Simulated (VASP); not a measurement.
A run of VASP 6.6.1 is set up as follows.

The input POSCAR:

```
GaN
1.0
    3.1799996605      0.0000000000      0.0000000000
   -1.5899998303      2.7539604900      0.0000000000
    0.0000000000      0.0000000000      5.1660000000
Ga N
2 2
Direct
    0.3333333333      0.6666666667     -0.0464576074
    0.6666666667      0.3333333333      0.5000000000
    0.3333333333      0.6666666667      0.3750000000
    0.6666666667      0.3333333333      0.8750000000
```

Contents of INCAR.step1:

```
  PREC = Accurate
  ENCUT = 660
  ISMEAR = 0
  SIGMA = 0.05
  LREAL = False
  LASPH = True
  NELM = 120
  NBANDS = 26
  GGA = PE
  ALGO = Normal
  EDIFF = 1E-5
  LWAVE = True
  LCHARG = False
  GGA_COMPAT = False
```

INCAR.step2

```
  PREC = Accurate
  ENCUT = 660
  EDIFF = 1E-6
  ISMEAR = 0
  SIGMA = 0.05
  LREAL = False
  LASPH = True
  NELM = 120
  ALGO = Normal
  ISIF = 2
  LWAVE = False
  LCHARG = False
  METAGGA = R2SCAN
  LMIXTAU = True
  NBANDS = 26
  ISTART = 1
  GGA_COMPAT = False
```

KPOINTS

```
Automatic mesh
0
Gamma
  12 12 6
```

Potentials or basis: VASP PAW PBE potentials, release 64 (Ga_d, N).

The run is started by

```bash
$ cat potpaw_PBE.64/Ga_d/POTCAR potpaw_PBE.64/N/POTCAR > POTCAR
$ cp INCAR.step1 INCAR
$ mpirun -np 1 vasp_std > vasp.out
$ cp INCAR.step2 INCAR
$ mpirun -np 1 vasp_std > vasp.out
```

(1) Estimate the band gap on the k mesh.

(2) Predict the largest force.

(3) Estimate the pressure.

## Answers

(1) 2.00 eV.

(2) 3.237 eV/Å.

(3) 4.9 GPa.

Caveat: the cell differs from its parent crystal (atom 1 (Ga) moved -0.240 Å towards its neighbour atom 3 (N) at 1.937 Å); the cell stands under pressure; the PAW data sets were made with another functional, which shifts forces and pressure a little.

Time and hardware: the r2SCAN single point behind this (4 atoms in its input) needed 9.5 min of wall time on one MPI rank of Intel Xeon Platinum 8488C (Sapphire Rapids). The host was shared, so the time is rough.
